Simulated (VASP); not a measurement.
# WS2 (P6_3/mmc) in VASP: single point with LDA

Aim: the single point of WS2 with LDA.

Everything below comes from runs of VASP 6.6.1. Logs are shortened: lines on timing, memory, paths and dates and some standing lists are left out, and cuts for length are marked.

## 1. The cell of the first run

Symmetry: P6_3/mmc, No. 194, hexagonal system. The conventional cell has a = 3.060 Å, b = 3.060 Å, c = 11.297 Å, α = 90.00°, β = 90.00°, γ = 120.00°. Within 3.1 Å of W (site symmetry -6m2) lie 6 S at 2.36 Å and 6 W at 3.06 Å. S (site symmetry 3m) has 3 W at 2.36 Å and 10 S at 3.06 to 3.14 Å within 3.2 Å.

## 2. Single point, LDA

Input file INCAR:

```
ALGO = Normal
EDIFF = 1E-6
ENCUT = 500
GGA = CA
GGA_COMPAT = F
ISIF = 2
ISMEAR = 0
LASPH = T
LCHARG = F
LREAL = F
LWAVE = F
NBANDS = 35
NELM = 120
PREC = Accurate
SIGMA = 0.01
```

Input file KPOINTS:

```
k-points
0
Gamma
  6 6 2
```

Input file POSCAR:

```
WS2
1.0
    3.0599155758      0.0000000000      0.0000000000
   -1.5299577879      2.6499646221      0.0000000000
    0.0000000000      0.0000000000     11.2974198854
W S
2 4
Direct
    0.3333333333      0.6666666667      0.2500000000
    0.6666666667      0.3333333333      0.7500000000
    0.3333333333      0.6666666667      0.6109676490
    0.6666666667      0.3333333333      0.1109676490
    0.3333333333      0.6666666667      0.8890323510
    0.6666666667      0.3333333333      0.3890323510
```

Potentials or basis: VASP PAW LDA potentials, release 64 (W_sv, S).

On the command line:

```console
cat potpaw_LDA.64/W_sv/POTCAR potpaw_LDA.64/S/POTCAR > POTCAR
mpirun -np 1 vasp_std > vasp.out
```

OUTCAR:

```text
EDIFF = 1E-6
   ENCUT = 500
   GGA = CA
   ISIF = 2
   ISMEAR = 0
   LASPH = T
   LREAL = F
   NELM = 120
   PREC = Accurate

 ion  position               nearest neighbor table
   1  0.333  0.667  0.250-   4 2.36   6 2.36   4 2.36   6 2.36   4 2.36   6 2.36
   2  0.667  0.333  0.750-   3 2.36   5 2.36   3 2.36   5 2.36   3 2.36   5 2.36
   3  0.333  0.667  0.611-   2 2.36   2 2.36   2 2.36
   4  0.667  0.333  0.111-   1 2.36   1 2.36   1 2.36
   5  0.333  0.667  0.889-   2 2.36   2 2.36   2 2.36
   6  0.667  0.333  0.389-   1 2.36   1 2.36   1 2.36

  LATTYP: Found a hexagonal cell.
 ALAT       =     3.0599155758
 C/A-ratio  =     3.6920691456

  Lattice vectors:

 A1 = (   3.0599155758,   0.0000000000,   0.0000000000)
 A2 = (  -1.5299577879,   2.6499646221,   0.0000000000)
 A3 = (   0.0000000000,   0.0000000000,  11.2974198854)

Analysis of symmetry for initial positions (statically):
=====================================================================
 Subroutine PRICEL returns:
 Original cell was already a primitive cell.

 Routine SETGRP: Setting up the symmetry group for a
 hexagonal supercell.

 Subroutine GETGRP returns: Found 24 space group operations
 (whereof 12 operations were pure point group operations)
 out of a pool of 24 trial point group operations.

The static configuration has the point symmetry D_3d.
 The point group associated with its full space group is D_6h.

Analysis of symmetry for dynamics (positions and initial velocities):
=====================================================================
 Subroutine PRICEL returns:
 Original cell was already a primitive cell.

 Routine SETGRP: Setting up the symmetry group for a
 hexagonal supercell.

 Subroutine GETGRP returns: Found 24 space group operations
 (whereof 12 operations were pure point group operations)
 out of a pool of 24 trial point group operations.

The dynamic configuration has the point symmetry D_3d.
 The point group associated with its full space group is D_6h.

 Subroutine INISYM returns: Found 24 space group operations
 (whereof 12 operations are pure point group operations),
 and found     1 'primitive' translations

----------------------------------------------------------------------------------------

[... 88 lines left out ...]
   NELM   =    120;   NELMIN=  2; NELMDL= -5     # of ELM steps
   EDIFF  = 0.1E-05   stopping-criterion for ELM
   LREAL  =      F    real-space projection
   EDIFFG = 0.1E-04   stopping-criterion for IOM
   NSW    =      0    number of steps for IOM
   IBRION =     -1    ionic relax: 0-MD 1-quasi-New 2-CG
   NFREE  =      0    steps in history (QN), initial steepest desc. (CG)
   ISIF   =      2    stress and relaxation
   ISYM   =      2    0-nonsym 1-usesym 2-fastsym
   POTIM  = 0.5000    time-step for ionic-motion
   TEBEG  =    0.0;   TEEND  =   0.0 temperature during run
   PSTRESS=    0.0 pullay stress
   NELECT =      52.0000    total number of electrons
   NUPDOWN=      -1.0000    fix difference up-down
   EMIN   =  10.00;   EMAX   =-10.00  energy-range for DOS
   EFERMI =   0.00;   METHOD = LEGACY
   ISMEAR =     0;   SIGMA  =   0.01  broadening in eV -4-tet -1-fermi 0-gaus
   EFERMI_NEDOS =   21; number of points for ismear=-14 and -15
   IALGO  =     38    algorithm
   IMIX   =      4    mixing-type and parameters
     AMIX     =   0.40;   BMIX     =  1.00
     AMIX_MAG =   1.60;   BMIX_MAG =  1.00
  volume/ion in A,a.u.               =      15.27       103.03
  Fermi-wavevector in a.u.,A,eV,Ry     =   1.355500  2.561525 24.999094  1.837382
  Thomas-Fermi vector in A             =   2.482583
   LORBIT       =      0    0 simple, 1 ext, 2 COOP (PROOUT), +10 PAW based schemes
   GGA     = CA    functional components
   LHFCALC =     F    Hartree Fock is set to
   AEXX    =    0.0000 exact exchange contribution
   IVDW    =     0    specifies the selected vdW correction
   LEPSILON=     F    determine dielectric tensor
   LRPA    =     F    only Hartree local field effects (RPA)
 non-spin polarized calculation
 Gauss-broadening in eV      SIGMA  =   0.01
  energy-cutoff  :      500.00
  volume of cell :       91.61
 maximum number of plane-waves:      2370
 NGX is ok and might be reduce to    24

 number of electron      52.0000001 magnetization

 Free energy of the ion-electron system (eV)
  ---------------------------------------------------
  ext. energy  EPLUGINS =         0.00000000
  ---------------------------------------------------
  free energy    TOTEN  =       -52.22161113 eV

  energy without entropy =      -52.22161113  energy(sigma->0) =      -52.22161113

 E-fermi :   9.8279     XC(G=0): -12.1202

 val. band max:        9.6875765949   @ k =   0.0000   0.0000   0.0000
 cond. band min:      10.0323858204   @ k =   0.1667   0.1667   0.0000
 fundamental gap:      0.3448092255
 Fermi energy:         9.8279374359

 k-point     1 :       0.0000    0.0000    0.0000
  band No.  band energies     occupation
      1     -64.6507      2.00000
      2     -64.6507      2.00000
      3     -29.2824      2.00000
      4     -29.2821      2.00000
      5     -28.9756      2.00000
      6     -28.9756      2.00000
[... 521 lines left out ...]
     34      14.4952      0.00000
     35      16.6287      0.00000

------------------------ aborting loop because EDIFF is reached ----------------------------------------

  FORCE on cell =-STRESS in cart. coord.  units (eV):
  Direction    XX          YY          ZZ          XY          YZ          ZX
  --------------------------------------------------------------------------------------
  -------------------------------------------------------------------------------------
  Total        6.0074448      6.0074448      6.0240945      0.0000000      0.0000000      0.0000000
  in kB      105.0682695    105.0682695    105.3594686      0.0000000      0.0000000      0.0000000
  external PRESSURE =     105.1653359 kB  Pullay stress =       0.0000000 kB

 VOLUME and BASIS-vectors are now :
 -----------------------------------------------------------------------------
  energy-cutoff  :      500.00
  volume of cell :       91.61
      direct lattice vectors                 reciprocal lattice vectors
     3.059915576  0.000000000  0.000000000     0.326806402  0.188681764  0.000000000
    -1.529957788  2.649964622  0.000000000     0.000000000  0.377363528  0.000000000
     0.000000000  0.000000000 11.297419885     0.000000000  0.000000000  0.088515786

 POSITION                                       TOTAL-FORCE (eV/Angst)
 -----------------------------------------------------------------------------------
     -0.00000      1.76664      2.82435        -0.000000      0.000000      0.000000
      1.52996      0.88332      8.47306        -0.000000     -0.000000      0.000000
     -0.00000      1.76664      6.90236         0.000000     -0.000000     -0.047364
      1.52996      0.88332      1.25365         0.000000      0.000000     -0.047364
     -0.00000      1.76664     10.04377        -0.000000      0.000000      0.047364
      1.52996      0.88332      4.39506         0.000000      0.000000      0.047364
 -----------------------------------------------------------------------------------
    total drift:                               -0.000000      0.000000     -0.000000

  FREE ENERGIE OF THE ION-ELECTRON SYSTEM (eV)
  ---------------------------------------------------
  free  energy   TOTEN  =       -52.2216111350 eV

  energy  without entropy=      -52.2216111350  energy(sigma->0) =      -52.22161113
```

stdout:

```text
POSCAR found type information on POSCAR W S
 POSCAR found :  2 types and       6 ions
 scaLAPACK will be used
 LDA part: xc-table for (Slater(with rela. corr.)+CA(PZ))
 , standard interpolation
 POSCAR, INCAR and KPOINTS ok, starting setup
 FFT: planning ... GRIDC
 FFT: planning ... GRID_SOFT
 FFT: planning ... GRID
 WAVECAR not read
 entering main loop
```

Run time: 42 s. Hardware: 1 thread of Intel Xeon 8481C, shared host; peak memory 0.19 GiB.

What came out:

- Free energy: -52.2216 eV
- Pressure: 10.5 GPa
- Largest force: 0.047 eV/Å
- Band gap on the k mesh: 0.34 eV (least direct gap 1.72 eV)

Forces on the atoms (eV/Å):
```
W    0.000  0.000  0.000
W    0.000  0.000  0.000
S    0.000  0.000 -0.047
S    0.000  0.000 -0.047
S    0.000  0.000  0.047
S    0.000  0.000  0.047
```

Caveat: the cell stands under pressure; spin-orbit coupling is left out, which moves the levels of the heavy elements.
